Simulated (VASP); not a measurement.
Write the native input for VASP 6.6.1 that does the following.

| Quantity | Value |
| --- | --- |
| Task | single point |
| Functional | PBE |
| Potentials or basis | VASP PAW PBE potentials, release 64 (Ge_d, Mg) |
| Cutoff | 520 eV |
| k mesh | 2 × 2 × 2 |
| Occupations | fermi-dirac, width 0.05 eV |
| Spin | no spin polarisation |
| Dipole correction | no |
| Further INCAR settings | LREAL = Auto; ALGO = Normal; EDIFF = 1e-07; NBANDS = 88 |

The structure of Mg15Ge8 (a cell with a defect) lies in POSCAR:

```
Mg15Ge8
1.0
    0.0000000000      6.3885880000      6.3885880000
    6.3885880000      0.0000000000      6.3885880000
    6.3885880000      6.3885880000      0.0000000000
Ge Mg
8 15
Direct
    0.0058843989     -0.0032043074      0.0014621384
   -0.0002738477      0.0230161187      0.4990089359
   -0.0013998398      0.5070857598     -0.0117930597
   -0.0002791697      0.4791840544      0.4990223974
    0.5012456587      0.0047619286      0.0006043589
    0.5021111864     -0.0032067336      0.5052461514
    0.5012573201      0.4943208891      0.0006105418
    0.4890208134      0.5069952077      0.4979141713
    0.1189307403      0.1230504299      0.1307236435
    0.3723031599      0.3713777598      0.3799854522
    0.1321193353      0.1186786501      0.6314387467
    0.3681217195      0.3826972408      0.8674153037
    0.1189215833      0.6282325609      0.1307428183
    0.3723078558      0.8772707678      0.3799593118
    0.3785380275      0.8722266172      0.8779137894
    0.6368912035      0.1139240001      0.1362533474
    0.8662014987      0.3846368712      0.3654653423
    0.6314205111      0.1230551258      0.6182308986
    0.8806012377      0.3713545935      0.8716390069
    0.6235108603      0.6273113871      0.1228105491
    1.0616885922      0.6889772826      0.5613478283
    0.6314379641      0.6282313087      0.6182316030
    0.8805708711      0.8773764250      0.8716454246
```

These files were run (other wordings do the same):

INCAR

```
SYSTEM = Mg15Ge8
PREC = Accurate
ENCUT = 520
EDIFF = 1E-7
ISMEAR = -1
SIGMA = 0.05
LREAL = Auto
LASPH = .TRUE.
NELM = 80
ALGO = Normal
ISIF = 2
LWAVE = .FALSE.
LCHARG = .FALSE.
GGA = PE
NBANDS = 88
```

KPOINTS

```
regular mesh
0
G
  2 2 2
  0 0 0
```

Potentials or basis: VASP PAW PBE potentials, release 64 (Ge_d, Mg).

Launch:

```sh
$ cat potpaw_PBE.64/Ge_d/POTCAR potpaw_PBE.64/Mg/POTCAR > POTCAR
$ mpirun -np 1 vasp_std > vasp.out
```

Results of the run:

```
Pressure               : 0.4 GPa
Largest force          : 0.475 eV/Å
Band gap on the k mesh : zero (bands 71 and 72 overlap by 0.61 eV)
```

Caveat: the k points lie up to 0.43 Å⁻¹ apart, too coarse for converged energies and pressures of a metal.

It took 10 min on 1 thread of Intel(R) Xeon(R) Platinum 8559C (Emerald Rapids) (shared host), peak memory 0.78 GiB.
